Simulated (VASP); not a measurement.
A run of VASP 6.6.1:

The input INCAR:

```
ALGO     = Normal         # electronic algorithm
EDIFF    = 1E-6           # SCF threshold, eV
ENCUT    = 500            # plane-wave cutoff, eV
GGA_COMPAT= F            
ISIF     = 2              # what is computed and relaxed
ISMEAR   = 1              # smearing method
LASPH    = T              # aspherical terms in the spheres
LCHARG   = F              # write CHGCAR
LREAL    = F              # projectors in reciprocal space
LWAVE    = F              # write WAVECAR
NBANDS   = 30             # bands
NELM     = 120            # most SCF steps
PREC     = Accurate       # precision mode
SIGMA    = 0.05           # smearing width, eV
```

File KPOINTS:

```
k-points
0
Gamma
  6 6 6
```

POSCAR

```
AgAu3
1.0
    4.1216320000      0.0000000000      0.0000000000
    0.0000000000      4.1216320000      0.0000000000
    0.0000000000      0.0000000000      4.1216320000
Ag Au
1 3
Direct
    0.5000000000      0.5000000000      0.5000000000
    0.5000000000      0.0000000000      0.0000000000
    0.0000000000      0.5000000000      0.0000000000
    0.0000000000      0.0000000000      0.5000000000
```

Potentials or basis: VASP PAW LDA potentials, release 64 (Ag, Au).

Launch:

```bash
$ cat potpaw_LDA.64/Ag/POTCAR potpaw_LDA.64/Au/POTCAR > POTCAR
$ mpirun -np 1 vasp_std > vasp.out
```

Hardware: 1 thread of Intel Xeon 8481C, on a shared host.

Task: Estimate the wall time of this run.

Result: It took 38 s on 1 thread of Intel Xeon 8481C, with other jobs on the host, peak memory 0.17 GiB. Counts: scf iterations 14, k points 20.
